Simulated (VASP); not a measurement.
Ce: single point with LDA

The system is Ce.

```
Ce
1.0
     0.00000    2.26493    2.26493
     2.26493    0.00000    2.26493
     2.26493    2.26493    0.00000
Ce
1
Direct
  0.00000 0.00000 0.00000
```

| Item | Value |
| --- | --- |
| Program | VASP 6.6.1 |
| Task | single point |
| Functional | LDA |
| Potentials or basis | VASP PAW LDA potentials, release 64 (Ce) |
| Cutoff | 500 eV |
| k mesh | 16 × 16 × 16 |
| Occupations | fermi-dirac, width 0.1 eV |
| Spin | no spin polarisation |
| Dipole correction | no |
| Further INCAR settings | ALGO = Normal; EDIFF = 1e-06; NBANDS = 12 |

```
Pressure               : -0.8 GPa
Band gap on the k mesh : zero (bands 6 and 7 overlap by 0.41 eV)
```

Levels at points of the mesh, in eV from the Fermi level:
```
           k point  band 3  band 4  band 5  band 6  band 7  band 8  band 9  band 10
(0.00, 0.00, 0.00)  -15.29  -15.29   -2.41   -0.33    0.43    0.43    0.43     1.37
(0.50, 0.00, 0.00)  -15.80  -15.80   -2.25   -0.23    0.51    0.51    0.95     1.18
(0.50, 0.50, 0.00)  -16.74  -16.74   -3.41   -2.76    0.56    0.74    0.74     0.88
```

Run time: 110 s on 1 thread of Intel Xeon 8259CL, with other jobs on the host, peak memory 0.14 GiB.

Caveat: spin-orbit coupling is left out, which moves the levels of the heavy elements; semilocal functionals describe open f shells poorly, which spoils levels, moments and volumes. Spin polarisation is off, so any magnetic state and its effect on volume and gap are missing.
